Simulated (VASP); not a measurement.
Wanted: the native input for a VASP 6.6.1 run.

| Property | Result |
| --- | --- |
| Task | single point |
| Functional | PBEsol |
| Potentials or basis | VASP PAW PBE potentials, release 64 (C) |
| Cutoff | 520 eV |
| k mesh | 15 × 15 × 3 |
| Occupations | gaussian, width 0.05 eV |
| Spin | no spin polarisation |
| Dipole correction | no |
| Further INCAR settings | ALGO = Normal; EDIFF = 1e-06; NBANDS = 21; ISYM = 0 |

The structure of C lies in POSCAR:

```
C
1.0
   -2.4589102530      0.0000000000      0.0000000000
   -1.2294551265     -2.1294787447      0.0000000000
   -0.6147275632     -1.0647393724     10.7943044874
C
6
Direct
    0.6666666667      0.5833551990      0.1666229354
    1.0000000000     -0.4166448010      0.8332896020
    0.3333333333      0.0833551990      0.4999562687
    0.6666666667      0.2499948010      0.8333437313
    1.0000000000      0.7499948010      0.5000103980
    0.3333333333      0.2499948010      0.1666770646
```

This cell differs from its parent crystal: the part above a cut slid along it.

The input as run:

INCAR

```
SYSTEM = C
PREC = Accurate ; ENCUT = 520
EDIFF = 1E-6 ; ISMEAR = 0
SIGMA = 0.05 ; LREAL = .FALSE.
LASPH = .TRUE. ; NELM = 80
ALGO = Normal ; ISIF = 2
LWAVE = .FALSE. ; LCHARG = .FALSE.
GGA = PS ; NBANDS = 21
ISYM = 0
```

KPOINTS

```
Automatic mesh
0
G
  15 15 3
  0 0 0
```

Potentials or basis: VASP PAW PBE potentials, release 64 (C).

Launch:

```console
$ cat potpaw_PBE.64/C/POTCAR > POTCAR
$ mpirun -np 1 vasp_std > vasp.out
```

Results of the run:

| Property | Result |
| --- | --- |
| Pressure | 0.7 GPa |
| Largest force | 0.014 eV/Å |

Caveat: the cell differs from its parent crystal (the part above a cut slid along it); this functional lacks dispersion, which binds layers or chains, so the pressure and a relaxed spacing across them are unreliable; the PAW data sets were made with another functional, which shifts forces and pressure a little.

Wall time 5 min on 1 thread of Intel(R) Xeon(R) Platinum 8488C (Sapphire Rapids), with other jobs on the host, peak memory 0.37 GiB.
